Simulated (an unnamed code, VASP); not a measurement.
**Two plane-wave programs on O**

```
O
1.0
     9.00000    0.00000    0.00000
     0.00000    9.50000    0.00000
     0.00000    0.00000   10.00000
O
2
Direct
  0.50000 0.50000 0.44002
  0.50000 0.50000 0.55998
```

Alike in both runs: functional LDA; k mesh 1 × 1 × 1; collinear spin.

The unnamed code relaxed the structure, and its values are those at the end. VASP's run is a single point on that final structure, the one shown.

|  | VASP | unnamed code |
| --- | --- | --- |
| version | VASP 6.6.1 | unnamed code |
| potentials or method | VASP PAW LDA potentials, release 64 (O), cutoff 520 eV | plane waves, PAW |
| occupations | methfessel-paxton of order 1, width 0.02 eV | cold, width 0.02 eV |
| valence electrons in the cell | 12 | 12 |

VASP gave:

```
rms of the force components (eV/Å)                            : 1.046
net moment per atom (μB)                                      : 1.00
size of the moment on the site where the two differ most (μB) : 0.80
```

Problem. Estimate the unnamed code's values.

Solution. rms of the force components (eV/Å): 0.002; net moment per atom (μB): 1.00; size of the moment on the site where the two differ most (μB): 0.55.

LDA's correlation is that of Perdew and Zunger in VASP and of Perdew and Wang (1992) in the unnamed code. Site moments also hang on the region over which each program counts them. The unnamed code's warnings: end state compared, stress scf threshold loose.

Noted on VASP's run: the standard files for N, O and F lose accuracy on very short bonds.
